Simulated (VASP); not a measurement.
ZnCd3SO:

```xyz
6
Lattice="5.2482 0.0000 0.0000 0.0000 5.2482 0.0000 0.0000 0.0000 5.2792" Properties=species:S:1:pos:R:3 pbc="T T T"
Zn    0.0000    0.0000    2.6396
Cd    0.0000    2.6241    2.6396
Cd    2.6241    0.0000    2.6396
Cd    0.0000    0.0000    0.0000
S     2.6241    2.6241    2.6396
O     2.6241    2.6241    0.0000
```

The cell was generated, and may not be a known phase.

| Item | Value |
| --- | --- |
| Program | VASP 6.6.1 |
| Task | relaxation of cell and atoms |
| Functional | PBE |
| Potentials or basis | VASP PAW PBE potentials, release 64 (Zn, Cd, S, O) |
| Cutoff | 600 eV |
| k mesh | 4 × 4 × 4 |
| Occupations | gaussian, width 0.1 eV |
| Spin | no spin polarisation |

At the start: pressure -0.7 GPa; volume 24.23 Å³/atom.

Q: Where does the relaxation end?

A: Over 5 steps the energy falls by 54.5 meV/atom and the volume is 23.33 Å³/atom (-3.7 %); space group P4/mmm (No. 123, to 0.1 Å) before and after.

The path:
| step | energy change (eV) | largest force (eV/Å) | pressure (GPa) | volume (Å³) |
| --- | --- | --- | --- | --- |
| 1 | 0.0000 | 0.0000 | -0.67 | 145.41 |
| 2 | -0.2770 | 0.0000 | -0.85 | 143.06 |
| 3 | -0.3229 | 0.0000 | -0.54 | 141.79 |
| 4 | -0.3245 | 0.0000 | -0.44 | 141.50 |
| 5 | -0.3267 | 0.0000 | -0.01 | 140.00 |

Final structure:
```cif
data_structure
_symmetry_space_group_name_H-M 'P 1'
_symmetry_Int_Tables_number 1
_cell_length_a 5.3731
_cell_length_b 5.3731
_cell_length_c 4.8493
_cell_angle_alpha 90.000
_cell_angle_beta 90.000
_cell_angle_gamma 90.000
_cell_volume 140.00
loop_
_atom_site_label
_atom_site_type_symbol
_atom_site_fract_x
_atom_site_fract_y
_atom_site_fract_z
_atom_site_occupancy
Zn1 Zn 0.00000 0.00000 0.50000 1
Cd1 Cd 0.00000 0.50000 0.50000 1
Cd2 Cd 0.50000 0.00000 0.50000 1
Cd3 Cd 0.00000 0.00000 0.00000 1
S1 S 0.50000 0.50000 0.50000 1
O1 O 0.50000 0.50000 0.00000 1
```

Run time: the PBE cell relaxation behind this (6 atoms in its input) took 3.6 min of wall time on one MPI rank of Intel Xeon 6975P-C (Granite Rapids). The command was `mpirun -np 1 vasp_std > vasp.out`. The host was shared with other jobs, which can slow a run.
